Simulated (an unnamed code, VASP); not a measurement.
## MgI2: VASP beside the unnamed code

```
I Mg
1.0
     4.16742    0.00000    0.00000
    -2.08371    3.60909    0.00000
     0.00000    0.00000    6.92556
I Mg
2 1
Direct
  0.66667 0.33333 0.75000
  0.33333 0.66667 0.25000
  0.00000 0.00000 0.00000
```

Alike in both runs: task single point; functional LDA; k mesh 8 × 8 × 4; occupations fermi-dirac, width 0.05 eV; no spin polarisation.

|  | VASP | unnamed code |
| --- | --- | --- |
| version | VASP 6.6.1 | unnamed code |
| potentials or method | VASP PAW LDA potentials, release 64 (I, Mg) | unnamed-code PAW |
| plane-wave cutoff (eV) | 520 | 420 |
| valence electrons in the cell | 16 | 44 |

|  | VASP | unnamed code | unnamed code less VASP |
| --- | --- | --- | --- |
| gap on the k mesh at the Fermi level (eV) | 3.29 | 3.29 | 0.000 |
| least direct gap on the mesh (eV) | 3.30 | 3.29 | -0.009 |
| pressure (GPa) | -2.6 | -2.5 | +0.10 |
| traceless stress, the component that is largest in VASP (GPa) | -0.35 | -0.36 | -0.013 |
| rms of the force components (eV/Å) | 0.219 | 0.213 | -0.0064 |

LDA's correlation is that of Perdew and Zunger in VASP and of Perdew and Wang (1992) in the unnamed code. Atom by atom the forces differ by 0.006 eV/Å (rms over components). VASP's potentials hold 16 valence electrons a cell and the unnamed code's 44, so a difference there can come from the potentials and not from the codes.

Spin-orbit coupling is off throughout.

Cost of the runs:

- unnamed code: 12 s of wall time on 2 threads of an Intel Xeon at 2.5 GHz (Skylake/Cascade Lake), started by `dft run input.yaml --threads 2 --pin off --max-ram 5632MiB --backend cpu --events-out ev --progress --plain --runs-dir out`.

Each time is that of a single run on a host shared with other jobs, which can slow it. A time includes anything else that the run computed. The unnamed code was a development build.
